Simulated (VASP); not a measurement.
## Mg: relaxation of cell and atoms with PBEsol

The system is Mg.

```
Mg
1.0
    -1.77732    1.77732    1.77732
     1.77732   -1.77732    1.77732
     1.77732    1.77732   -1.77732
Mg
1
Direct
  0.00000 0.00000 0.00000
```

This isn't the form of Mg at room conditions, which is hcp.

```json
{
  "Program": "VASP 6.6.1",
  "Task": "relaxation of cell and atoms",
  "Functional": "PBEsol",
  "Potentials or basis": "VASP PAW PBE potentials, release 64 (Mg)",
  "Cutoff": "600 eV",
  "k mesh": "22 × 22 × 22",
  "Occupations": "gaussian, width 0.1 eV",
  "Spin": "no spin polarisation",
  "Dipole correction": "no",
  "Further INCAR settings": "ALGO = Normal; EDIFF = 1e-07; IBRION = 2; EDIFFG = -0.01; NSW = 100; ISIF = 3"
}
```

The pressure after relaxing is 0.0 GPa. The band gap on the k mesh is zero (bands 1 and 2 overlap by 4.82 eV).

Final structure:
```
Mg
1.0
    -1.77732    1.77732    1.77732
     1.77732   -1.77732    1.77732
     1.77732    1.77732   -1.77732
Mg
1
Cartesian
  0.0000 0.0000 0.0000
```

Levels at points of the mesh, in eV from the Fermi level:
| k point | band 1 | band 2 | band 3 | band 4 |
| --- | --- | --- | --- | --- |
| (0.00, 0.00, 0.00) | -7.06 | 13.12 | 13.12 | 13.12 |
| (0.50, 0.00, 0.00) | -1.55 | -0.93 | 8.67 | 9.46 |
| (0.50, 0.50, 0.50) | 3.89 | 3.89 | 3.89 | 3.98 |

Run time: 24 s on 1 thread of Intel(R) Xeon(R) Processor (Emerald Rapids), on a shared host, peak memory 0.2 GiB.

Caveat: the PAW data sets were made with another functional, which shifts forces and pressure a little.
